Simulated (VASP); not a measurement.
Set up this calculation in VASP 6.6.1, as the native input.

```
Task                               : single point
Functional                         : HSE06
Potentials or basis                : VASP PAW PBE potentials, release 64 (Zn, Se)
Cutoff                             : 520 eV
k mesh                             : 4 × 4 × 4
Occupations                        : fermi-dirac, width 0.05 eV
Spin                               : no spin polarisation
Dipole correction                  : no
Grid for exact exchange (PRECFOCK) : Normal
Further INCAR settings             : ALGO = Normal; EDIFF = 1e-06; NBANDS = 16
Share of exact exchange            : 0.25
Screening parameter                : 0.2079 1/Å
```

Crystal: ZnSe (zinc blende type).

```
CELL_PARAMETERS angstrom
0.00000 2.87953 2.87953
2.87953 0.00000 2.87953
2.87953 2.87953 0.00000
ATOMIC_POSITIONS crystal
Zn 0.00000 0.00000 0.00000
Se 0.25000 0.25000 0.25000
```

The input as run:

POSCAR

```
ZnSe
1.0
    0.0000000000      2.8795349538      2.8795349538
    2.8795349538      0.0000000000      2.8795349538
    2.8795349538      2.8795349538      0.0000000000
Zn Se
1 1
Direct
    0.0000000000      0.0000000000      0.0000000000
    0.2500000000      0.2500000000      0.2500000000
```

INCAR.step1

```
ALGO = Normal ; EDIFF = 1E-5
ENCUT = 520 ; GGA = PE
ISIF = 2 ; ISMEAR = -1
LASPH = T ; LREAL = F
LWAVE = T ; NBANDS = 16
NELM = 60 ; PREC = Accurate
SIGMA = 0.05
```

INCAR.step2

```
ALGO = Normal ; EDIFF = 1E-6
ENCUT = 520 ; GGA = PE
HFSCREEN = 0.2079 ; ISIF = 2
ISMEAR = -1 ; ISTART = 1
LASPH = T ; LCHARG = T
LELF = T ; LHFCALC = T
LREAL = F ; LVHAR = T
LWAVE = F ; NBANDS = 16
NELM = 60 ; PREC = Accurate
PRECFOCK = Normal ; SIGMA = 0.05
```

KPOINTS

```
k-points
0
Gamma
  4 4 4
```

Potentials or basis: VASP PAW PBE potentials, release 64 (Zn, Se).

Launch:

```sh
$ cat potpaw_PBE.64/Zn/POTCAR potpaw_PBE.64/Se/POTCAR > POTCAR
$ cp INCAR.step1 INCAR
$ mpirun -np 1 vasp_std > vasp.out
$ cp INCAR.step2 INCAR
$ mpirun -np 1 vasp_std > vasp.out
```

Results of the run:

```
Pressure               : -1.5 GPa
Band gap on the k mesh : 2.21 eV
```

Caveat: the k points lie up to 0.47 Å⁻¹ apart; the PAW data sets were made with another functional, which shifts forces and pressure a little.

Run time: 5 min on 1 thread of Intel(R) Xeon(R) Platinum 8488C (Sapphire Rapids), with other jobs on the host, peak memory 0.27 GiB.
